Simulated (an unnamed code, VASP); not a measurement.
## Two plane-wave programs on TiO2

INCAR

```
  PREC = Accurate
  ENCUT = 520
  EDIFF = 1E-6
  ISMEAR = 0
  SIGMA = 0.02
  LREAL = False
  LASPH = True
  NELM = 60
  ALGO = Normal
  ISIF = 2
  LWAVE = False
  LCHARG = True
  GGA = PE
  LELF = True
  LVHAR = True
  NBANDS = 33
```

The input KPOINTS:

```
Automatic mesh
0
Gamma
  4 4 4
```

The input POSCAR:

```
TiO2
1.0
    2.7060340000     -2.7066550000      0.0000000000
    2.7060340000      2.7066550000      0.0000000000
   -2.6335310000      0.0000000000      4.7966370000
Ti O
2 4
Direct
    0.1341100000      0.8658900000      0.2500000000
    0.8658900000      0.1341100000      0.7500000000
    0.3312210000      0.0887550000      0.6671490000
    0.6687790000      0.9112450000      0.3328510000
    0.9112450000      0.6687790000      0.8328510000
    0.0887550000      0.3312210000      0.1671490000
```

Input for the unnamed code:

```yaml
crystal:
  lattice:
    - [2.706034, -2.706655, 0.0]
    - [2.706034, 2.706655, 0.0]
    - [-2.633531, 0.0, 4.796637]
  atoms:
    - { symbol: Ti, position: [0.13411, 0.86589, 0.25] }
    - { symbol: Ti, position: [0.86589, 0.13411, 0.75] }
    - { symbol: O, position: [0.331221, 0.088755, 0.667149] }
    - { symbol: O, position: [0.668779, 0.911245, 0.332851] }
    - { symbol: O, position: [0.911245, 0.668779, 0.832851] }
    - { symbol: O, position: [0.088755, 0.331221, 0.167149] }
basis:
  ecutwfc: 420
kpoints:
  mp_grid: { grid: [4, 4, 4] }
hamiltonian:
  xc: pbe
scf:
  occupations: { method: gaussian, width: 0.02 }
output:
  forces: true
  stress: true
  eigenvalues: true
```

Alike in both runs: task single point; functional PBE; k mesh 4 × 4 × 4; occupations gaussian, width 0.02 eV; no spin polarisation.

|  | VASP | unnamed code |
| --- | --- | --- |
| version | VASP 6.6.1 | unnamed code |
| potentials or method | VASP PAW PBE potentials, release 64 (Ti_sv, O) | scalar-relativistic, plane waves, PAW |
| plane-wave cutoff (eV) | 520 | 420 |
| valence electrons in the cell | 48 | 48 |

```tsv
	VASP	unnamed code	unnamed code less VASP
gap on the k mesh at the Fermi level (eV)	2.05	2.07	+0.023
least direct gap on the mesh (eV)	2.37	2.39	+0.021
pressure (GPa)	-1.0	-1.7	-0.64
traceless stress, the component that is largest in VASP (GPa)	0.46	0.42	-0.045
rms of the force components (eV/Å)	0.051	0.060	+0.0090
```

Atom by atom the forces differ by 0.012 eV/Å (rms over components).

The k mesh is coarse, so the values compare programs but aren't converged.

Cost of the runs:

- unnamed code: 1.2 s of wall time on 1 thread of an Intel Xeon 6975P-C (Granite Rapids), started by `dft run input.yaml --threads 1 --pin off --max-ram 2560MiB --backend cpu --events-out ev --progress --plain --runs-dir out`.

Each time is that of a single run on a shared host, so it is rough. A time includes anything else that the run computed. The unnamed code was a development build.
